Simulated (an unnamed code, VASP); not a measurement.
## BN in VASP and in the unnamed code

POSCAR

```
BN
1.0
    2.5433243829      0.0000000000      0.0000000000
   -1.2716621915      2.2025835257      0.0000000000
    0.0000000000      0.0000000000      4.2068547497
B N
2 2
Direct
    0.3333333333      0.6666666667     -0.0285167039
    0.6666666667      0.3333333333      0.4714832961
    0.3333333333      0.6666666667      0.4025167039
    0.6666666667      0.3333333333      0.9025167039
```

File INCAR.step1:

```
PREC     = Accurate       # precision mode
ENCUT    = 1460           # plane-wave cutoff, eV
ISMEAR   = 0              # smearing method
SIGMA    = 0.01           # smearing width, eV
LREAL    = F              # projectors in reciprocal space
LASPH    = T              # aspherical terms in the spheres
NELM     = 120            # most SCF steps
NBANDS   = 16             # bands
GGA      = PE             # functional
ALGO     = Normal         # electronic algorithm
EDIFF    = 1E-5           # SCF threshold, eV
LWAVE    = T              # write WAVECAR
LCHARG   = F              # write CHGCAR
GGA_COMPAT= F
```

File INCAR.step2:

```
PREC     = Accurate       # precision mode
ENCUT    = 1460           # plane-wave cutoff, eV
EDIFF    = 1E-6           # SCF threshold, eV
ISMEAR   = 0              # smearing method
SIGMA    = 0.01           # smearing width, eV
LREAL    = F              # projectors in reciprocal space
LASPH    = T              # aspherical terms in the spheres
NELM     = 120            # most SCF steps
ALGO     = Normal         # electronic algorithm
ISIF     = 2              # what is computed and relaxed
LWAVE    = F              # write WAVECAR
LCHARG   = F              # write CHGCAR
METAGGA  = R2SCAN         # meta-GGA
LMIXTAU  = T            
NBANDS   = 16             # bands
ISTART   = 1            
GGA_COMPAT= F
```

File KPOINTS:

```
Automatic mesh
0
Gamma
  12 12 6
```

Input for the unnamed code:

```yaml
crystal:
  lattice:
    - [2.5433243829, 0.0, 0.0]
    - [-1.2716621915, 2.2025835257, 0.0]
    - [0.0, 0.0, 4.2068547497]
  atoms:
    - { symbol: B, position: [0.3333333333, 0.6666666667, -0.0285167039] }
    - { symbol: B, position: [0.6666666667, 0.3333333333, 0.4714832961] }
    - { symbol: "N", position: [0.3333333333, 0.6666666667, 0.4025167039] }
    - { symbol: "N", position: [0.6666666667, 0.3333333333, 0.9025167039] }
basis:
  ecutwfc: 500
  xc_grid: 2
kpoints:
  mp_grid: { grid: [12, 12, 6] }
hamiltonian:
  xc: r2scan
  pseudopotentials: { kind: paw, paw: { folder: soft_1 } }
scf:
  occupations: { method: fixed }
output:
  forces: true
  stress: true
  eigenvalues: true
  polarization: {}
```

Change from the starting cell: polar distortion scaled by 0.55.

Alike in both runs: task single point; functional r2SCAN; k mesh 12 × 12 × 6; no spin polarisation.

|  | VASP | unnamed code |
| --- | --- | --- |
| version | VASP 6.6.1 | unnamed code |
| potentials or method | VASP PAW PBE potentials, release 64 (B_h, N_h) | scalar-relativistic, plane waves, PAW |
| plane-wave cutoff (eV) | 1460 | 500 |
| occupations | gaussian, width 0.01 eV | fixed |
| valence electrons in the cell | 16 | 16 |

|  | VASP | unnamed code | unnamed code less VASP |
| --- | --- | --- | --- |
| gap on the k mesh at the Fermi level (eV) | 4.92 | 4.93 | +0.006 |
| least direct gap on the mesh (eV) | 7.44 | 7.45 | +0.009 |
| pressure (GPa) | 12.8 | 13.0 | +0.12 |
| traceless stress, the component that is largest in VASP (GPa) | 19.37 | 19.58 | +0.206 |
| rms of the force components (eV/Å) | 1.555 | 1.547 | -0.0077 |

VASP's potentials were made for PBE, not for r2SCAN. Atom by atom the forces differ by 0.008 eV/Å (rms over components).

Run times:

- unnamed code: 4.7 s of wall time on 4 threads of an Intel Xeon Platinum 8259CL (Skylake/Cascade Lake), started by `dft run input.yaml --threads 4 --pin off --max-ram 10240MiB --backend cpu --events-out ev --progress --plain --runs-dir out`.

Each run was timed once on a shared host, so it is rough. A time includes anything else that the run computed. The unnamed code was a development build. These times show the scale of the cost.
